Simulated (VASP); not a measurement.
# Pt in VASP: further runs

Runs on Pt. Level: PBE. Tasks: single point.

Everything below comes from runs of VASP 6.6.1. Logs are shortened: lines on timing, memory, paths and dates and some standing lists are left out, and cuts for length are marked.

## (1) The cell of the first run

The cell holds a slab with vacuum, 6 atoms: a = 2.808 Å, b = 2.808 Å, c = 25.928 Å, α = 90.00°, β = 90.00°, γ = 90.00°.

## (2) Single point, PBE

The input, INCAR:

```
SYSTEM = Pt
PREC = Accurate ; ENCUT = 520
EDIFF = 1E-6 ; ISMEAR = -1
SIGMA = 0.08 ; LREAL = .False.
LASPH = .True. ; NELM = 100
ALGO = Normal ; ISIF = 2
LWAVE = .False. ; LCHARG = .False.
LDIPOL = .True. ; IDIPOL = 3
DIPOL = 0.5 0.5 0.500 ; GGA = PE
NBANDS = 39
```

The input, KPOINTS:

```
Automatic mesh
0
Gamma
  12 12 1
  0 0 0
```

The input, POSCAR:

```
Pt
1.0
    2.8080030017      0.0000000000      0.0000000000
    0.0000000000      2.8080030017      0.0000000000
    0.0000000000      0.0000000000     25.9278000000
Pt
6
Direct
    0.2500000000      0.2500000000      0.3085493212
    0.7500000000      0.7500000000      0.3851295927
    0.2500000000      0.2500000000      0.4617098642
    0.7500000000      0.7500000000      0.5382901358
    0.2500000000      0.2500000000      0.6148704073
    0.7500000000      0.7500000000      0.6914506788
```

Potentials or basis: VASP PAW PBE potentials, release 64 (Pt).

The run is started by

```
$ cat potpaw_PBE.64/Pt/POTCAR > POTCAR
$ mpirun -np 1 vasp_std > vasp.out
```

OUTCAR:

```text
SYSTEM = Pt
   PREC = Accurate
   ENCUT = 520
   EDIFF = 1E-6
   ISMEAR = -1
   LREAL = .False.
   LASPH = .True.
   NELM = 100
   ISIF = 2
   GGA = PE

 ion  position               nearest neighbor table
   1  0.250  0.250  0.309-   2 2.81   2 2.81   2 2.81   2 2.81
   2  0.750  0.750  0.385-   1 2.81   1 2.81   1 2.81   1 2.81   3 2.81   3 2.81   3 2.81   3 2.81

   3  0.250  0.250  0.462-   2 2.81   2 2.81   2 2.81   2 2.81   4 2.81   4 2.81   4 2.81   4 2.81

   4  0.750  0.750  0.538-   5 2.81   5 2.81   5 2.81   5 2.81   3 2.81   3 2.81   3 2.81   3 2.81

   5  0.250  0.250  0.615-   6 2.81   6 2.81   6 2.81   6 2.81   4 2.81   4 2.81   4 2.81   4 2.81

   6  0.750  0.750  0.691-   5 2.81   5 2.81   5 2.81   5 2.81

  LATTYP: Found a simple tetragonal cell.
 ALAT       =     2.8080030017
 C/A-ratio  =     9.2335371381

  Lattice vectors:

 A1 = (   2.8080030017,   0.0000000000,   0.0000000000)
 A2 = (   0.0000000000,   2.8080030017,   0.0000000000)
 A3 = (   0.0000000000,   0.0000000000,  25.9278000000)

Analysis of symmetry for initial positions (statically):
=====================================================================
 Subroutine PRICEL returns:
 Original cell was already a primitive cell.

 Routine SETGRP: Setting up the symmetry group for a
 simple tetragonal supercell.

 Subroutine GETGRP returns: Found 16 space group operations
 (whereof  4 operations were pure point group operations)
 out of a pool of 16 trial point group operations.

The static configuration has the point symmetry C_2h.
 The point group associated with its full space group is D_4h.

Analysis of symmetry for dynamics (positions and initial velocities):
=====================================================================
 Subroutine PRICEL returns:
 Original cell was already a primitive cell.

 Routine SETGRP: Setting up the symmetry group for a
 simple tetragonal supercell.

 Subroutine GETGRP returns: Found 16 space group operations
 (whereof  4 operations were pure point group operations)
 out of a pool of 16 trial point group operations.

The dynamic configuration has the point symmetry C_2h.
 The point group associated with its full space group is D_4h.

 Subroutine INISYM returns: Found 16 space group operations
 (whereof  4 operations are pure point group operations),
 and found     1 'primitive' translations

----------------------------------------------------------------------------------------

                                     Primitive cell

  volume of cell :     204.4376

  direct lattice vectors                    reciprocal lattice vectors
     2.808003002  0.000000000  0.000000000     0.356124975  0.000000000  0.000000000
     0.000000000  2.808003002  0.000000000     0.000000000  0.356124975  0.000000000
     0.000000000  0.000000000 25.927800000     0.000000000  0.000000000  0.038568641

  length of vectors
     2.808003002  2.808003002 25.927800000     0.356124975  0.356124975  0.038568641

  position of ions in fractional coordinates (direct lattice)
     0.250000000  0.250000000  0.308549321
     0.750000000  0.750000000  0.385129593
     0.250000000  0.250000000  0.461709864
     0.750000000  0.750000000  0.538290136
     0.250000000  0.250000000  0.614870407
     0.750000000  0.750000000  0.691450679

  ion indices of the primitive-cell ions
   primitive index   ion index
                 1           1
                 2           2
                 3           3
                 4           4
                 5           5
                 6           6

----------------------------------------------------------------------------------------

 KPOINTS: Automatic mesh

Automatic generation of k-mesh.
 Grid dimensions read from file:
 generate k-points for:   12   12    1

 Generating k-lattice:

  Cartesian coordinates                     Fractional coordinates (reciprocal lattice)
     0.029677081  0.000000000  0.000000000     0.083333333  0.000000000  0.000000000
     0.000000000  0.029677081  0.000000000     0.000000000  0.083333333  0.000000000
     0.000000000  0.000000000  0.038568641     0.000000000  0.000000000  1.000000000

  Length of vectors
     0.029677081  0.029677081  0.038568641

  Shift w.r.t. Gamma in fractional coordinates (k-lattice)
     0.000000000  0.000000000  0.000000000

 Subroutine IBZKPT returns following result:
 ===========================================

 Found     28 irreducible k-points:

 Following reciprocal coordinates:
            Coordinates               Weight
  0.000000  0.000000  0.000000      1.000000
  0.083333  0.000000  0.000000      4.000000
  0.166667  0.000000  0.000000      4.000000
  0.250000  0.000000  0.000000      4.000000
  0.333333  0.000000  0.000000      4.000000
  0.416667  0.000000  0.000000      4.000000
[... 16 lines left out ...]
  0.333333  0.333333  0.000000      4.000000
  0.416667  0.333333  0.000000      8.000000
 [... further k-points ...]
   k-points           NKPTS =     28   k-points in BZ     NKDIM =     28   number of bands    NBANDS=     39
   number of dos      NEDOS =    301   number of ions     NIONS =      6
   total plane-waves  NPLWV = 112896
   dimension x,y,z NGX =    24 NGY =   24 NGZ =  196
   dimension x,y,z NGXF=    48 NGYF=   48 NGZF=  392
   ions per type =               6
   NGX,Y,Z   is equivalent  to a cutoff of  14.21, 14.21, 12.57 a.u.
   NGXF,Y,Z  is equivalent  to a cutoff of  28.42, 28.42, 25.13 a.u.
 SYSTEM =  Pt
   PREC   = accura    normal or accurate (medium, high low for compatibility)
   ISTART =      0    job   : 0-new  1-cont  2-samecut
   ICHARG =      2    charge: 1-file 2-atom 10-const
   ISPIN  =      1    spin polarized calculation?
   LNONCOLLINEAR =      F non collinear calculations
   LSORBIT =      F    spin-orbit coupling
   LASPH  =      T    aspherical Exc in radial PAW
   ENCUT  =  520.0 eV  38.22 Ry    6.18 a.u.   5.22  5.22 48.21*2*pi/ulx,y,z
   NELM   =    100;   NELMIN=  2; NELMDL= -5     # of ELM steps
   EDIFF  = 0.1E-05   stopping-criterion for ELM
   LREAL  =      F    real-space projection
   EDIFFG = 0.1E-04   stopping-criterion for IOM
   NSW    =      0    number of steps for IOM
   IBRION =     -1    ionic relax: 0-MD 1-quasi-New 2-CG
   NFREE  =      0    steps in history (QN), initial steepest desc. (CG)
   ISIF   =      2    stress and relaxation
   ISYM   =      2    0-nonsym 1-usesym 2-fastsym
   POTIM  = 0.5000    time-step for ionic-motion
   TEBEG  =    0.0;   TEEND  =   0.0 temperature during run
   PSTRESS=    0.0 pullay stress
   NELECT =      60.0000    total number of electrons
   NUPDOWN=      -1.0000    fix difference up-down
   EMIN   =  10.00;   EMAX   =-10.00  energy-range for DOS
   EFERMI =   0.00;   METHOD = LEGACY
   ISMEAR =    -1;   SIGMA  =   0.08  broadening in eV -4-tet -1-fermi 0-gaus
   EFERMI_NEDOS =   21; number of points for ismear=-14 and -15
   IALGO  =     38    algorithm
   IMIX   =      4    mixing-type and parameters
     AMIX     =   0.40;   BMIX     =  1.00
     AMIX_MAG =   1.60;   BMIX_MAG =  1.00
  volume/ion in A,a.u.               =      34.07       229.94
  Fermi-wavevector in a.u.,A,eV,Ry     =   1.087940  2.055909 16.104041  1.183614
  Thomas-Fermi vector in A             =   2.224111
   LORBIT       =      0    0 simple, 1 ext, 2 COOP (PROOUT), +10 PAW based schemes
   GGA     = PE    functional components
[... 5 lines left out ...]
 non-spin polarized calculation
  energy-cutoff  :      520.00
  volume of cell :      204.44
 maximum number of plane-waves:      5568
 NGX is ok and might be reduce to    24

 number of electron      60.0000006 magnetization

 dipolmoment           0.000000      0.000000      0.000000 electrons x Angstroem

 Free energy of the ion-electron system (eV)
  ---------------------------------------------------
  ext. energy  EPLUGINS =         0.00000000
  ---------------------------------------------------
  free energy    TOTEN  =       -34.89563361 eV

  energy without entropy =      -34.66573317  energy(sigma->0) =      -34.78068339

 E-fermi :   1.7483     XC(G=0):  -6.8273

 val. band max:        1.7437850491   @ k =   0.2500   0.0833   0.0000
 cond. band min:       1.7527661292   @ k =   0.5000   0.2500   0.0000
 fundamental gap:      0.0089810800
 Fermi energy:         1.7482793865

 k-point     1 :       0.0000    0.0000    0.0000
  band No.  band energies     occupation
      1      -7.7170      2.00000
      2      -6.7512      2.00000
      3      -5.5044      2.00000
      4      -4.8480      2.00000
      5      -4.3478      2.00000
      6      -4.2543      2.00000
[... 31 lines left out ...]
     38       7.2404      0.00000
     39       7.4474      0.00000

 k-point     2 :       0.0833    0.0000    0.0000
  band No.  band energies     occupation
      1      -7.5433      2.00000
      2      -6.5942      2.00000
      3      -5.3680      2.00000
      4      -4.7197      2.00000
      5      -4.2361      2.00000
      6      -4.1234      2.00000
[... 31 lines left out ...]
     38       7.3832      0.00000
     39       7.5758      0.00000

 k-point     3 :       0.1667    0.0000    0.0000
  band No.  band energies     occupation
      1      -7.0472      2.00000
      2      -6.1696      2.00000
      3      -5.0561      2.00000
      4      -4.4490      2.00000
      5      -3.8927      2.00000
      6      -3.8798      2.00000
[... 31 lines left out ...]
     38       7.8172      0.00000
     39       7.9376      0.00000

 k-point     4 :       0.2500    0.0000    0.0000
  band No.  band energies     occupation
      1      -6.3102      2.00000
      2      -5.6281      2.00000
      3      -4.8175      2.00000
      4      -4.2374      2.00000
      5      -3.7462      2.00000
      6      -3.6796      2.00000
[... 31 lines left out ...]
     38       7.9222      0.00000
     39       8.5361      0.00000
[... 754 lines left out ...]
     38       6.9545      0.00000
     39       8.3885      0.00000

 k-point    23 :       0.3333    0.3333    0.0000
  band No.  band energies     occupation
      1      -4.4151      2.00000
      2      -3.8905      2.00000
      3      -3.7505      2.00000
      4      -3.7139      2.00000
      5      -3.6621      2.00000
      6      -3.3275      2.00000
[... 31 lines left out ...]
     38       9.4641      0.00000
     39      10.1472      0.00000

 k-point    24 :       0.4167    0.3333    0.0000
  band No.  band energies     occupation
      1      -4.3857      2.00000
      2      -4.1641      2.00000
      3      -3.9851      2.00000
      4      -3.9616      2.00000
      5      -3.6222      2.00000
      6      -3.4752      2.00000
[... 31 lines left out ...]
     38       8.7449      0.00000
     39       8.9086      0.00000

 [... further k-points ...]

------------------------ aborting loop because EDIFF is reached ----------------------------------------

 vacuum level on the upper side and lower side of the slab       (xc-potential included)        -0.146        -0.146

  FORCE on cell =-STRESS in cart. coord.  units (eV):
  Direction    XX          YY          ZZ          XY          YZ          ZX
  --------------------------------------------------------------------------------------
  -------------------------------------------------------------------------------------
  Total       -4.6269691     -4.6269691     -1.8306580      0.0000000     -0.0000000     -0.0000000
  in kB      -36.2615514    -36.2615514    -14.3468648      0.0000000     -0.0000000     -0.0000000
  external PRESSURE =     -28.9566559 kB  Pullay stress =       0.0000000 kB

 VOLUME and BASIS-vectors are now :
 -----------------------------------------------------------------------------
  energy-cutoff  :      520.00
  volume of cell :      204.44
      direct lattice vectors                 reciprocal lattice vectors
     2.808003002  0.000000000  0.000000000     0.356124975  0.000000000  0.000000000
     0.000000000  2.808003002  0.000000000     0.000000000  0.356124975  0.000000000
     0.000000000  0.000000000 25.927800000     0.000000000  0.000000000  0.038568641

 POSITION                                       TOTAL-FORCE (eV/Angst)
 -----------------------------------------------------------------------------------
      0.70200      0.70200      8.00001        -0.000000     -0.000000      0.325564
      2.10600      2.10600      9.98556         0.000000      0.000000     -0.227713
      0.70200      0.70200     11.97112        -0.000000     -0.000000     -0.061248
      2.10600      2.10600     13.95668         0.000000      0.000000      0.061248
      0.70200      0.70200     15.94224        -0.000000     -0.000000      0.227713
      2.10600      2.10600     17.92779         0.000000      0.000000     -0.325564
 -----------------------------------------------------------------------------------
    total drift:                                0.000000     -0.000000      0.000000

  FREE ENERGIE OF THE ION-ELECTRON SYSTEM (eV)
  ---------------------------------------------------
  free  energy   TOTEN  =       -34.8956336138 eV

  energy  without entropy=      -34.6657331723  energy(sigma->0) =      -34.78068339

 vacuum level on the upper side and lower side of the slab         7.319         7.319
```

Wall time 2.6 min (1 thread of Intel Xeon 6975P-C (Granite Rapids), shared host); peak memory 0.41 GiB.

What came out:

| Quantity | Value |
| --- | --- |
| Free energy | -34.8956 eV |
| Largest force | 0.326 eV/Å |
| Band gap on the k mesh | zero (bands 30 and 31 overlap by 1.46 eV) |

Forces on the atoms (eV/Å):
```
Pt   0.000  0.000  0.326
Pt   0.000  0.000 -0.228
Pt   0.000  0.000 -0.061
Pt   0.000  0.000  0.061
Pt   0.000  0.000  0.228
Pt   0.000  0.000 -0.326
```

Caveat: spin-orbit coupling is left out, which moves the levels of the heavy elements.

## (3) Single point, PBE

The input, INCAR:

```
  PREC = Accurate
  ENCUT = 520
  EDIFF = 1E-6
  ISMEAR = -1
  SIGMA = 0.08
  LREAL = False
  LASPH = True
  NELM = 100
  ALGO = Normal
  ISIF = 2
  LWAVE = False
  LCHARG = False
  LDIPOL = True
  IDIPOL = 3
  DIPOL = 0.5 0.5 0.500
  GGA = PE
  NBANDS = 39
```

The input, KPOINTS:

```
Automatic mesh
0
Gamma
  12 12 1
```

The input, POSCAR:

```
Pt
1.0
    2.8080030017      0.0000000000      0.0000000000
    0.0000000000      2.8080030017      0.0000000000
    0.0000000000      0.0000000000     25.9278000000
Pt
6
Direct
    0.2500000000      0.2500000000      0.3107378669
    0.7500000000      0.7500000000      0.3854489703
    0.2500000000      0.2500000000      0.4616921291
    0.7500000000      0.7500000000      0.5383078709
    0.2500000000      0.2500000000      0.6145510297
    0.7500000000      0.7500000000      0.6892621332
```

Potentials or basis: VASP PAW PBE potentials, release 64 (Pt).

The run is started by

```
$ cat potpaw_PBE.64/Pt/POTCAR > POTCAR
$ mpirun -np 1 vasp_std > vasp.out
```

It took 4 min on 1 thread of Intel Xeon 6975P-C (Granite Rapids), shared host; peak memory 0.4 GiB.

The run converged. Its results:

```
Free energy            : -34.9137 eV
Largest force          : 0.018 eV/Å
Band gap on the k mesh : zero (bands 30 and 31 overlap by 1.41 eV)
```

Forces on the atoms (eV/Å):
```
Pt   0.000  0.000  0.018
Pt   0.000  0.000  0.001
Pt   0.000  0.000  0.000
Pt   0.000  0.000  0.000
Pt   0.000  0.000 -0.001
Pt   0.000  0.000 -0.018
```

Levels at points of the mesh, in eV from the Fermi level:
```
           k point  band 27  band 28  band 29  band 30  band 31  band 32  band 33  band 34
(0.00, 0.00, 0.00)    -0.96    -0.82    -0.38    -0.17    -0.17     0.02     0.09     0.33
(0.50, 0.00, 0.00)    -0.37    -0.37     0.01     0.01     0.75     0.75     1.61     1.61
(0.50, 0.50, 0.00)     0.42     0.42     0.95     0.95     2.75     2.75     4.63     4.63
```

Caveat: spin-orbit coupling is left out, which moves the levels of the heavy elements.
